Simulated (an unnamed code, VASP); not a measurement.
**One calculation of AlRu, two programs**

POSCAR

```
AlRu
1.0
    2.9377580084      0.0000000000      0.0000000000
    0.0000000000      2.9377580084      0.0000000000
    0.0000000000      0.0000000000      2.9377580084
Al Ru
1 1
Direct
    0.0000000000      0.0000000000      0.0000000000
    0.5000000000      0.5000000000      0.5000000000
```

INCAR.step1

```
PREC = Accurate ; ENCUT = 520
ISMEAR = 0 ; SIGMA = 0.1
LREAL = F ; LASPH = T
NELM = 100 ; NBANDS = 16
GGA = PE ; ALGO = Normal
EDIFF = 1E-4 ; LWAVE = T
LCHARG = F
```

Contents of INCAR.step2:

```
PREC = Accurate ; ENCUT = 520
EDIFF = 1E-6 ; ISMEAR = 0
SIGMA = 0.1 ; LREAL = F
LASPH = T ; NELM = 100
ALGO = Normal ; ISIF = 2
LWAVE = F ; LCHARG = F
METAGGA = R2SCAN ; LMIXTAU = T
NBANDS = 16 ; ISTART = 1
```

File KPOINTS:

```
Automatic mesh
0
Gamma
  18 18 18
```

Input for the unnamed code:

```yaml
crystal:
  lattice:
    - [2.9377580084, 0.0, 0.0]
    - [0.0, 2.9377580084, 0.0]
    - [0.0, 0.0, 2.9377580084]
  atoms:
    - { symbol: Al, position: [0.0, 0.0, 0.0] }
    - { symbol: Ru, position: [0.5, 0.5, 0.5] }
basis:
  ecutwfc: 500
kpoints:
  mp_grid: { grid: [18, 18, 18] }
hamiltonian:
  xc: r2scan
scf:
  occupations: { method: gaussian, width: 0.1 }
output:
  forces: true
  stress: true
  eigenvalues: true
```

Change from the starting cell: equal strain along all axes, cell held, atoms relaxed: -1.5 %.

Alike in both runs: task single point; functional r2SCAN; k mesh 18 × 18 × 18; occupations gaussian, width 0.1 eV; no spin polarisation.

|  | VASP | unnamed code |
| --- | --- | --- |
| version | VASP 6.6.1 | unnamed code |
| potentials or method | VASP PAW PBE potentials, release 64 (Al, Ru_pv) | scalar-relativistic, plane waves, PAW |
| plane-wave cutoff (eV) | 520 | 500 |
| valence electrons in the cell | 17 | 19 |

The unnamed code gave:

* gap on the k mesh at the Fermi level (eV): none
* pressure (GPa): 11.0

Which values does VASP return?

gap on the k mesh at the Fermi level (eV): none; pressure (GPa): 11.2.

VASP's potentials were made for PBE, not for r2SCAN. A gap of «none» marks a metal or a gap that the smearing closes. With one functional, cell and mesh, what is left measures potentials, basis and numerics. VASP's potentials hold 17 valence electrons a cell and the unnamed code's 19, so a difference there can come from the potentials and not from the codes.

Cost of the runs:

- unnamed code: 8.6 s of wall time on 1 thread of an Arm Neoverse V2, started by `dft run input.yaml --threads 1 --pin off --max-ram 2560MiB --backend cpu --events-out ev --progress --plain --runs-dir out`.

Each run was timed once on a host shared with other jobs, which can slow it. A time includes anything else that the run computed. The unnamed code was a development build.
